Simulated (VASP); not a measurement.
# SnSeS in VASP: a series of runs, part 2 of 2

VASP 6.6.1. Earlier steps stand in the parts before.

### 3 Single point, PBE+D3(BJ) (strain along x -0.020, then relaxed in part)

The input, INCAR:

```
ALGO = Normal
DIPOL = 0.5 0.5 0.500
EDIFF = 1E-6
ENCUT = 400
GGA = PE
GGA_COMPAT = False
IDIPOL = 3
ISIF = 2
ISMEAR = 0
IVDW = 12
LASPH = True
LCHARG = False
LDIPOL = True
LREAL = False
LWAVE = False
NBANDS = 20
NELM = 120
NELMDL = -8
PREC = Accurate
SIGMA = 0.02
```

The input, KPOINTS:

```
k-points
0
Gamma
  9 9 1
```

The input, POSCAR:

```
SnSeS
1.0
    3.6702179635      0.0000000000      0.0000000000
   -1.8351089818      3.2433693815      0.0000000000
    0.0000000000      0.0000000000     32.0000000000
Sn S Se
1 1 1
Direct
   -0.0002608137     -0.0005216274      0.5016412310
    0.3327691608      0.6655383216      0.5477527233
    0.6674916529      0.3349833059      0.4506060458
```

Potentials or basis: VASP PAW PBE potentials, release 64 (Sn_d, S, Se).

Command:

```bash
$ cat potpaw_PBE.64/Sn_d/POTCAR potpaw_PBE.64/S/POTCAR potpaw_PBE.64/Se/POTCAR > POTCAR
$ mpirun -np 1 vasp_std > vasp.out
```

OUTCAR:

```text
EDIFF = 1E-6
   ENCUT = 400
   GGA = PE
   ISIF = 2
   ISMEAR = 0
   IVDW = 12
   LASPH = True
   LREAL = False
   NELM = 120
   NELMDL = -8
   PREC = Accurate
 IVDW          = 12

 ion  position               nearest neighbor table
   1  1.000  0.999  0.502-   2 2.59   2 2.59   2 2.62   3 2.69   3 2.69   3 2.70
   2  0.333  0.666  0.548-   1 2.59   1 2.59   1 2.62
   3  0.667  0.335  0.451-   1 2.69   1 2.69   1 2.70

  LATTYP: Found a base centered orthorhombic cell.
 ALAT       =     3.6702179635
 B/A-ratio  =     1.7673987833
 C/A-ratio  =     8.7188282326

  Lattice vectors:

 A1 = (   1.8351089818,  -3.2433693815,   0.0000000000)
 A2 = (   1.8351089817,   3.2433693815,   0.0000000000)
 A3 = (   0.0000000000,   0.0000000000,  32.0000000000)

Analysis of symmetry for initial positions (statically):
=====================================================================
 Subroutine PRICEL returns:
 Original cell was already a primitive cell.

 Routine SETGRP: Setting up the symmetry group for a
 base centered orthorhombic supercell.

 Subroutine GETGRP returns: Found  2 space group operations
 (whereof  2 operations were pure point group operations)
 out of a pool of  8 trial point group operations.

[... 169 lines left out ...]
 fundamental gap:      0.8096781910
 Fermi energy:        -3.7597879124

 k-point     1 :       0.0000    0.0000    0.0000
  band No.  band energies     occupation
      1     -25.2811      2.00000
      2     -25.2712      2.00000
      3     -25.2306      2.00000
      4     -25.2159      2.00000
      5     -25.2104      2.00000
      6     -17.8393      2.00000
[... 541 lines left out ...]
     19       4.0129      0.00000
     20       4.5104      0.00000

 [... further k-points ...]

------------------------ aborting loop because EDIFF is reached ----------------------------------------

 vacuum level on the upper side and lower side of the slab       (xc-potential included)         0.146        -0.163

 Edisp (eV)   -0.74045

 E8    (eV) :    -0.3357

  FORCE on cell =-STRESS in cart. coord.  units (eV):
  Direction    XX          YY          ZZ          XY          YZ          ZX
  --------------------------------------------------------------------------------------
  -------------------------------------------------------------------------------------
  Total       1.07427     0.22936    -0.00775    -0.00000     0.00101    -0.00000
  in kB       4.51843     0.96471    -0.03260    -0.00000     0.00424    -0.00000
  external pressure =        1.82 kB  Pullay stress =        0.00 kB

 VOLUME and BASIS-vectors are now :
 -----------------------------------------------------------------------------
  energy-cutoff  :      400.00
  volume of cell :      380.92
      direct lattice vectors                 reciprocal lattice vectors
     3.670217963  0.000000000  0.000000000     0.272463382  0.154160671  0.000000000
    -1.835108982  3.243369381  0.000000000     0.000000000  0.308321342  0.000000000
     0.000000000  0.000000000 32.000000000     0.000000000  0.000000000  0.031250000

 POSITION                                       TOTAL-FORCE (eV/Angst)
 -----------------------------------------------------------------------------------
      1.83511      3.24168     16.05252         0.000000     -0.001792      0.013512
     -0.00000      2.15859     17.52809        -0.000000      0.001219     -0.000500
      1.83511      1.08647     14.41939        -0.000000      0.000574     -0.013012
 -----------------------------------------------------------------------------------
    total drift:                               -0.000000      0.000097      0.000932

  FREE ENERGIE OF THE ION-ELECTRON SYSTEM (eV)
  ---------------------------------------------------
  free  energy   TOTEN  =       -13.2042964984 eV

  energy  without entropy=      -13.2042964984  energy(sigma->0) =      -13.20429650

 vacuum level on the upper side and lower side of the slab         2.167         1.851
```

stdout:

```text
POSCAR found type information on POSCAR SnS Se
 POSCAR found :  3 types and       3 ions
 scaLAPACK will be used
 LDA part: xc-table for (Slater+PW92), standard interpolation
 POSCAR, INCAR and KPOINTS ok, starting setup
 FFT: planning ... GRIDC
 FFT: planning ... GRID_SOFT
 FFT: planning ... GRID
 WAVECAR not read
 entering main loop
```

It took 5.4 min on 1 thread of Intel Xeon (Emerald Rapids), shared host; peak memory 0.43 GiB.

What came out:

```yaml
Free_energy: -13.2043 eV
Largest_force: 0.014 eV/Å
Band_gap_on_the_k_mesh: 0.81 eV (least direct gap 1.41 eV)
Dispersion_energy_per_atom: -0.247 eV
```

Forces on the atoms (eV/Å):
```
Sn   0.000 -0.002  0.014
S    0.000  0.001 -0.001
Se   0.000  0.001 -0.013
```

Caveat: the cell differs from its parent crystal (strain along x -0.020, then relaxed in part); spin-orbit coupling is left out, which moves the levels of the heavy elements.

### 4 Single point, PBE+D3(BJ) (strain along x +0.020, then relaxed in part)

The input, INCAR:

```
SYSTEM = SnSeS
PREC = Accurate ; ENCUT = 400
EDIFF = 1E-6 ; ISMEAR = 0
SIGMA = 0.02 ; LREAL = .False.
LASPH = .True. ; NELM = 120
ALGO = Normal ; ISIF = 2
LWAVE = .False. ; LCHARG = .True.
LDIPOL = .True. ; IDIPOL = 3
DIPOL = 0.5 0.5 0.500 ; GGA = PE
IVDW = 12 ; LELF = .True.
LVHAR = .True. ; LVACPOTAV = .True.
NBANDS = 20 ; GGA_COMPAT = .False.
NELMDL = -8
```

The input, KPOINTS:

```
regular mesh
0
Gamma
  9 9 1
  0 0 0
```

The input, POSCAR:

```
SnSeS
1.0
    3.8200227784      0.0000000000      0.0000000000
   -1.9100113892      3.2433693815      0.0000000000
    0.0000000000      0.0000000000     32.0000000000
Sn S Se
1 1 1
Direct
    0.0001560452      0.0003120905      0.5016396483
    0.3334855260      0.6669710520      0.5469778382
    0.6663584288      0.3327168576      0.4513825135
```

Command:

```bash
$ cat potpaw_PBE.64/Sn_d/POTCAR potpaw_PBE.64/S/POTCAR potpaw_PBE.64/Se/POTCAR > POTCAR
$ mpirun -np 1 vasp_std > vasp.out
```

Run time: 5.3 min. Hardware: 1 thread of Intel Xeon (Emerald Rapids), shared host; peak memory 0.48 GiB.

It converged, with:

- Free energy: -13.2054 eV
- Largest force: 0.013 eV/Å
- Band gap on the k mesh: 0.91 eV (least direct gap 1.43 eV)
- Dispersion energy per atom: -0.238 eV
- Ionisation potential of the upper face: 6.36 eV

Forces on the atoms (eV/Å):
```
Sn   0.000  0.009  0.009
S    0.000 -0.004  0.001
Se   0.000 -0.005 -0.010
```

Levels at points of the mesh, in eV from the valence-band top:
```
           k point  band 10  band 11  band 12  band 13  band 14  band 15  band 16  band 17
(0.00, 0.00, 0.00)    -0.99    -0.91    -0.10     0.00     1.64     3.22     4.67     4.87
```

Caveat: the cell differs from its parent crystal (strain along x +0.020, then relaxed in part); spin-orbit coupling is left out, which moves the levels of the heavy elements.

### 5 The runs side by side

| cell | k mesh | smearing | gap on the mesh (eV) | largest force (eV/Å) |
| --- | --- | --- | --- | --- |
| a = 3.747, b = 3.747, c = 32.000 Å, angles 90.0, 90.0, 120.0°, 3 atoms, atomic positions A | 6 × 6 × 1 | gaussian 0.1 eV | 0.93 | 0.02 |
| a = 3.670, b = 3.727, c = 32.000 Å, angles 90.0, 90.0, 119.5°, 3 atoms, atomic positions B | 9 × 9 × 1 | gaussian 0.02 eV | 0.81 | 0.01 |
| a = 3.820, b = 3.764, c = 32.000 Å, angles 90.0, 90.0, 120.5°, 3 atoms, atomic positions C | 9 × 9 × 1 | gaussian 0.02 eV | 0.91 | 0.01 |

Alike in all rows: task single point; level PBE+D3(BJ); potentials or basis VASP PAW PBE potentials, release 64 (Sn_d, S, Se); no spin polarisation; cutoff (eV) 400.

Caveats: spin-orbit coupling is left out, which moves the levels of the heavy elements.

Absolute energies hang on the potentials; compare differences alone.
